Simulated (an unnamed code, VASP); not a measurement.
Two plane-wave programs on Ag

```
CELL_PARAMETERS angstrom
0.00000 1.99202 2.04310
1.99202 0.00000 2.04310
1.99202 1.99202 0.00000
ATOMIC_POSITIONS crystal
Ag 0.00000 0.00000 0.00000
```

Change from the starting cell: strain -0.025 along x and y, +0.000 along z, atoms carried along.

Alike in both runs: task single point; functional PBE; k mesh 20 × 20 × 20; occupations gaussian, width 0.15 eV; no spin polarisation.

```csv
,VASP,unnamed code
version,VASP 6.6.1,unnamed code
potentials or method,"VASP PAW PBE potentials, release 64 (Ag)","scalar-relativistic, plane waves, PAW"
plane-wave cutoff (eV),520,420
valence electrons in the cell,11,19
```

The unnamed code gave:

- gap on the k mesh at the Fermi level (eV): none
- pressure (GPa): 11.6
- traceless stress, the component that is largest in VASP (GPa): -0.91

**Question.** Estimate VASP's values.

**Answer.** gap on the k mesh at the Fermi level (eV): none; pressure (GPa): 11.4; traceless stress, the component that is largest in VASP (GPa): -0.90.

A gap of «none» marks a metal or a gap that the smearing closes. With one functional, cell and mesh, what is left measures potentials, basis and numerics. VASP's potentials hold 11 valence electrons a cell and the unnamed code's 19, so a difference there can come from the potentials and not from the codes.

Cost of the runs:

|  | VASP | unnamed code |
| --- | --- | --- |
| wall time | not given | 10 s |
| run on | 1 core | 1 thread |
| processor | Intel Xeon Platinum 8375C (Ice Lake) | Arm Neoverse V1 |
| launch command | `mpirun -np 1 vasp_std > vasp.out` | `dft run input.yaml --threads 1 --pin off --max-ram 2560MiB --backend cpu --events-out ev --progress --plain --runs-dir out` |

Each run was timed once on a shared host, so it is rough. A time includes anything else that the run computed. The unnamed code was a development build.
